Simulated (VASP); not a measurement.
GeBiO4:

```
CELL_PARAMETERS angstrom
3.43888 0.00000 0.00000
0.00000 3.43888 0.00000
0.00000 0.00000 5.92738
ATOMIC_POSITIONS crystal
Ge 0.50000 0.50000 0.50000
Bi 0.00000 0.00000 0.00000
O 0.50000 0.00000 0.00000
O 0.00000 0.50000 0.00000
O 0.00000 0.00000 0.27700
O 0.00000 0.00000 0.72300
```

The cell was generated, and may not be a known phase.

| Property | Result |
| --- | --- |
| Program | VASP 6.6.1 |
| Task | relaxation of cell and atoms |
| Functional | PBE |
| Potentials or basis | VASP PAW PBE potentials, release 64 (Ge_d, Bi_d, O_h) |
| Cutoff | 1340 eV |
| k mesh | 6 × 6 × 4 |
| Occupations | gaussian, width 0.1 eV |
| Spin | no spin polarisation |

At the start: pressure 127.9 GPa; volume 11.68 Å³/atom.

Where does the relaxation end?

Over 20 steps the energy falls by 2300.8 meV/atom and the volume is 17.48 Å³/atom (+49.7 %); space group P4/mmm (No. 123, to 0.1 Å) before and after.

The path:
```
step  energy change (eV)  largest force (eV/Å)  pressure (GPa)  volume (Å³)
   1              0.0000               21.4873          127.88        70.10
   2              2.0691               85.4459            4.91       213.03
   3            -13.2797                1.3249           -6.42       132.13
   4            -13.3260                1.5061           -5.91       129.55
   5            -13.3827                1.7439           -3.66       120.95
   6            -12.7018                0.5455           14.26        93.24
   7            -13.4532                1.5547           -2.62       119.23
   8            -13.6439                0.8598            0.47       114.61
   9            -13.6509                0.3071           -0.08       115.27
  10            -13.6735                0.2756           -0.71       114.90
  11            -13.7130                0.2276           -2.38       113.69
  12            -13.7176                0.2133           -2.92       113.20
  13            -13.7269                0.2065           -2.84       112.60
  14            -13.7523                0.1870           -2.59       110.80
  15            -13.7860                0.1198           -1.77       107.22
  16            -13.6874                0.3481            1.73       100.07
  17            -13.7878                0.1876           -1.45       106.42
  18            -13.7883                0.1606           -1.24       105.77
  19            -13.7967                0.1056           -0.92       105.50
  20            -13.8046                0.0104           -0.14       104.90
```

Final structure:
```
CELL_PARAMETERS angstrom
4.07064 0.00000 0.00000
0.00000 4.07064 0.00000
0.00000 0.00000 6.33070
ATOMIC_POSITIONS crystal
Ge 0.50000 0.50000 0.50000
Bi 0.00000 0.00000 0.00000
O 0.50000 0.00000 0.00000
O 0.00000 0.50000 0.00000
O 0.00000 0.00000 0.38158
O 0.00000 0.00000 0.61842
```

Caveat: the volume moved by over 15 % at a fixed basis, so the end points are rough; an odd number of electrons without spin polarisation forces a metal; a magnetic or distorted state may lie lower.

Cost: the PBE cell relaxation behind this (6 atoms in its input) needed 84 min on one MPI rank of Intel Xeon Platinum 8259CL (Skylake/Cascade Lake). The command was `mpirun -np 1 vasp_std > vasp.out`. The host was shared, so the time is rough.
